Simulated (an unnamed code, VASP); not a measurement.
IrRu5: VASP beside the unnamed code

```xyz
6
Lattice="2.6986 0.0000 0.0000 0.0000 3.8220 0.0000 0.0000 0.0000 8.1020" Properties=species:S:1:pos:R:3 pbc="T T T"
Ru    1.3493    1.9110    1.3718
Ru    0.0000    0.0000    2.7128
Ru    1.3493    1.9110    4.0510
Ru    0.0000    0.0000    5.3892
Ru    1.3493    1.9110    6.7302
Ir    0.0000    0.0000    0.0000
```

Alike in both runs: functional PBE; k mesh 14 × 10 × 6; occupations gaussian, width 0.1 eV; no spin polarisation.

The unnamed code relaxed the structure, and its values are those at the end. VASP's run is a single point on that final structure, the one shown.

```csv
,VASP,unnamed code
version,VASP 6.6.1,unnamed code
potentials or method,"VASP PAW PBE potentials, release 64 (Ru_pv, Ir)","scalar-relativistic, plane waves, PAW"
plane-wave cutoff (eV),520,420
valence electrons in the cell,79,97
```

```csv
,VASP,unnamed code,unnamed code less VASP
gap on the k mesh at the Fermi level (eV),none,none,-
pressure (GPa),0.0,0.0,0.00
rms of the force components (eV/Å),0.006,0.001,-0.0050
```

A gap of «none» marks a metal or a gap that the smearing closes. VASP's potentials hold 79 valence electrons a cell and the unnamed code's 97, so a difference there can come from the potentials and not from the codes.

Spin-orbit coupling is off throughout.

Time and hardware:

- unnamed code: 11 min of wall time on 1 thread of an Intel Xeon at 2.5 GHz (Skylake/Cascade Lake), started by `dft run input.yaml --threads 1 --pin off --max-ram 2560MiB --backend cpu --events-out ev --progress --plain --runs-dir out`.

Each time is that of a single run on a host shared with other jobs, which can slow it. The unnamed code's time covers its whole relaxation, of 7 steps. The unnamed code was a development build.
